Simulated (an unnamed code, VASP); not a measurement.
## One calculation of PC2, two programs

```xyz
6
Lattice="4.8556 0.0000 0.0000 0.0000 5.5907 0.0000 0.0000 0.0000 2.7243" Properties=species:S:1:pos:R:3 pbc="T T T"
P     0.0000    0.0000    0.0000
P     2.4278    2.7953    1.3622
C     0.7852    2.0836    0.0000
C     4.0705    3.5070    0.0000
C     3.2130    0.7117    1.3622
C     1.6427    4.8790    1.3622
```

Change from the starting cell: species swapped into the P2Ru type (Pnnm, No. 58).

Alike in both runs: task relaxation of cell and atoms; functional PBE; k mesh 4 × 4 × 6; occupations gaussian, width 0.1 eV; no spin polarisation.

|  | VASP | unnamed code |
| --- | --- | --- |
| version | VASP 6.6.1 | unnamed code |
| potentials or method | VASP PAW PBE potentials, release 64 (P, C) | scalar-relativistic, plane waves, PAW |
| plane-wave cutoff (eV) | 600 | 420 |
| valence electrons in the cell | 26 | 26 |

|  | VASP | unnamed code | unnamed code less VASP |
| --- | --- | --- | --- |
| gap on the k mesh at the Fermi level, each at its own relaxed structure (eV) | none | none | - |
| relaxed volume (Å³/atom) | 8.10 | 8.14 | +0.039 |
| relaxed length of the cell vector where the two differ most in proportion (Å) | 2.842 | 2.850 | +0.0074 |

A gap of «none» marks a metal or a gap that the smearing closes.

The k mesh is coarse, so the values compare programs but aren't converged. Noted on VASP's run: the volume moved by over 15 %.

Run times:

- unnamed code: 36 s of wall time on 1 thread of an Arm Neoverse V2, started by `dft run input.yaml --threads 1 --pin off --max-ram 2560MiB --backend cpu --events-out ev --progress --plain --runs-dir out`.

Each time is that of a single run on a shared host, so it is rough. The unnamed code's time covers its whole relaxation, of 11 steps. The unnamed code was a development build.
